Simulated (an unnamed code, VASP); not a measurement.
**TaN in VASP and in the unnamed code**

The input INCAR:

```
SYSTEM = TaN
  ALGO = Normal
  EDIFF = 1E-6
  ENCUT = 700
  GGA = PS
  GGA_COMPAT = .FALSE.
  ISIF = 2
  ISMEAR = 0
  LASPH = .TRUE.
  LCHARG = .FALSE.
  LREAL = .FALSE.
  LWAVE = .FALSE.
  NBANDS = 16
  NELM = 120
  PREC = Accurate
  SIGMA = 0.15
```

Contents of KPOINTS:

```
k-points
0
G
  18 18 18
  0 0 0
```

POSCAR

```
TaN
1.0
    0.0000000000      2.1874436400      2.0999458944
    2.1874436400      0.0000000000      2.0999458944
    2.1874436400      2.1874436400      0.0000000000
Ta N
1 1
Direct
    0.5000000000      0.5000000000      0.5000000000
    0.0000000000      0.0000000000      0.0000000000
```

Input for the unnamed code:

```yaml
crystal:
  lattice:
    - [0.0, 2.18744364, 2.0999458944]
    - [2.18744364, 0.0, 2.0999458944]
    - [2.18744364, 2.18744364, 0.0]
  atoms:
    - { symbol: Ta, position: [0.5, 0.5, 0.5] }
    - { symbol: "N", position: [0.0, 0.0, 0.0] }
basis:
  ecutwfc: 520.0
kpoints:
  mp_grid: { grid: [18, 18, 18] }
hamiltonian:
  xc: pbesol
  pseudopotentials: { kind: paw, paw: { folder: soft_1 } }
scf:
  occupations: { method: gaussian, width: 0.15 }
output:
  forces: true
  stress: true
  eigenvalues: true
```

Change from the starting cell: engineering shear strain xz +0.0000, normal strain along z -0.0400.

Alike in both runs: task single point; functional PBEsol; k mesh 18 × 18 × 18; occupations gaussian, width 0.15 eV; no spin polarisation.

|  | VASP | unnamed code |
| --- | --- | --- |
| version | VASP 6.6.1 | unnamed code |
| potentials or method | VASP PAW PBE potentials, release 64 (Ta_sv_GW, N) | scalar-relativistic, plane waves, PAW |
| plane-wave cutoff (eV) | 700 | 520 |
| valence electrons in the cell | 18 | 18 |

The unnamed code gave:

| Quantity | Value |
| --- | --- |
| gap on the k mesh at the Fermi level (eV) | none |
| pressure (GPa) | 17.5 |
| traceless stress, the component that is largest in VASP (GPa) | 22.84 |

**Question.** Estimate VASP's values.

**Answer.** gap on the k mesh at the Fermi level (eV): none; pressure (GPa): 17.9; traceless stress, the component that is largest in VASP (GPa): 22.96.

VASP's potentials were made for PBE, not for PBEsol, and the unnamed code warns of the same on its side. A gap of «none» marks a metal or a gap that the smearing closes. The functional is the same, so the differences come from potentials, cutoffs and numerics.

Spin-orbit coupling is off throughout.

Cost of the runs:

- unnamed code: 4.2 s of wall time on 1 thread of an AMD EPYC 9R45 (Zen 5), started by `dft run input.yaml --threads 1 --pin off --max-ram 2048MiB --backend cpu --events-out ev --progress --plain --runs-dir out`.

Each run was timed once on a host shared with other jobs, which can slow it. A run may also have computed things that aren't shown. The unnamed code was a development build.
